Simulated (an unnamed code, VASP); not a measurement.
## Two plane-wave programs on PbSe

```
Pb Se
1.0
     2.19569    1.26768    3.58676
    -2.19569    1.26768    3.58676
     0.00000   -2.53536    3.58676
Pb Se
1 1
Direct
  0.99736 0.99736 0.99736
  0.50264 0.50264 0.50264
```

Alike in both runs: functional PBE; k mesh 6 × 6 × 6; occupations gaussian, width 0.1 eV; no spin polarisation.

The unnamed code relaxed the structure, and its values are those at the end. VASP's run is a single point on that final structure, the one shown.

|  | VASP | unnamed code |
| --- | --- | --- |
| version | VASP 6.6.1 | unnamed code |
| potentials or method | VASP PAW PBE potentials, release 64 (Pb_d, Se) | scalar-relativistic, plane waves, PAW |
| plane-wave cutoff (eV) | 520 | 420 |
| valence electrons in the cell | 20 | 30 |

```tsv
	VASP	unnamed code	unnamed code less VASP
gap on the k mesh at the Fermi level (eV)	0.44	0.44	-0.005
least direct gap on the mesh (eV)	0.44	0.44	-0.005
pressure (GPa)	0.1	0.1	+0.02
```

VASP's potentials hold 20 valence electrons a cell and the unnamed code's 30, so a difference there can come from the potentials and not from the codes.

Spin-orbit coupling is off throughout.

Cost of the runs:

|  | unnamed code | VASP |
| --- | --- | --- |
| wall time | 44 s | not given |
| run on | 1 thread | 1 core |
| processor | Arm Neoverse N1 | Intel Xeon Platinum 8488C (Sapphire Rapids) |
| launch command | `dft run input.yaml --threads 1 --pin off --max-ram 2560MiB --backend cpu --events-out ev --progress --plain --runs-dir out` | `mpirun -np 1 vasp_std > vasp.out` |

Each time is that of a single run on a shared host, so it is rough. The unnamed code's time covers its whole relaxation, of 6 steps. The unnamed code was a development build.
